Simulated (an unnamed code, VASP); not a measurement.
**Zr3W: VASP beside the unnamed code**

File INCAR:

```
PREC = Accurate
ENCUT = 500
EDIFF = 1E-7
ISMEAR = 0
SIGMA = 0.2
LREAL = False
LASPH = True
NELM = 120
ALGO = Normal
ISIF = 3
LWAVE = False
LCHARG = False
GGA = PE
IBRION = 2
NSW = 36
EDIFFG = -0.08
GGA_COMPAT = False
NELMIN = 4
```

File KPOINTS:

```
regular mesh
0
Gamma
  5 5 4
```

Contents of POSCAR:

```
Zr3W
1.0
    4.4471038700      0.0000000000      0.0000000000
   -2.2235519400      3.8513049300      0.0000000000
    0.0000000000      0.0000000000      4.5858827900
Zr W
3 1
Direct
    0.3333333300      0.6666666700      0.5000000000
    0.6666666700      0.3333333300      0.5000000000
    0.0000000000      0.0000000000      0.0000000000
    0.0000000000      0.0000000000      0.5000000000
```

Input for the unnamed code:

```yaml
crystal:
  lattice:
    - [4.44710387, 0.0, 0.0]
    - [-2.22355194, 3.85130493, 0.0]
    - [0.0, 0.0, 4.58588279]
  atoms:
    - { symbol: Zr, position: [0.33333333, 0.66666667, 0.5] }
    - { symbol: Zr, position: [0.66666667, 0.33333333, 0.5] }
    - { symbol: Zr, position: [0.0, 0.0, 0.0] }
    - { symbol: W, position: [0.0, 0.0, 0.5] }
basis:
  ecutwfc: 420
kpoints:
  mp_grid: { grid: [5, 5, 4] }
hamiltonian:
  xc: pbe
scf:
  occupations: { method: gaussian, width: 0.2 }
  lower_state_search: "off"
output:
  forces: true
  stress: true
  eigenvalues: true
relax:
  adjacent_minimum: "off"
  f_tol: 0.08
  max_steps: 16
  cell: { stress_tol: 0.8 }
```

Alike in both runs: task relaxation of cell and atoms; functional PBE; k mesh 5 × 5 × 4; occupations gaussian, width 0.2 eV; no spin polarisation.

|  | VASP | unnamed code |
| --- | --- | --- |
| version | VASP 6.6.1 | unnamed code |
| potentials or method | VASP PAW PBE potentials, release 64 (Zr_sv, W_sv) | scalar-relativistic, plane waves, PAW |
| plane-wave cutoff (eV) | 500 | 420 |
| valence electrons in the cell | 50 | 50 |

```tsv
	VASP	unnamed code	unnamed code less VASP
gap on the k mesh at the Fermi level, each at its own relaxed structure (eV)	none	none	-
relaxed volume (Å³/atom)	26.83	26.72	-0.104
relaxed length of the cell vector where the two differ most in proportion (Å)	5.018	4.997	-0.0207
```

A gap of «none» marks a metal or a gap that the smearing closes.

Spin-orbit coupling is off throughout. Noted on VASP's run: the volume moved by over 15 %.

Cost of the runs:

|  | VASP | unnamed code |
| --- | --- | --- |
| wall time | not given | 31 s |
| run on | 1 core | 1 thread |
| processor | Intel Xeon 8259CL | Intel Xeon at 2.5 GHz (Skylake/Cascade Lake) |
| launch command | `mpirun -np 1 vasp_std > vasp.out` | `dft run input.yaml --threads 1 --pin off --max-ram 2560MiB --backend cpu --events-out ev --progress --plain --runs-dir out` |

Each time is that of a single run on a shared host, so it is rough. The unnamed code's time covers its whole relaxation, of 6 steps. The unnamed code was a development build.
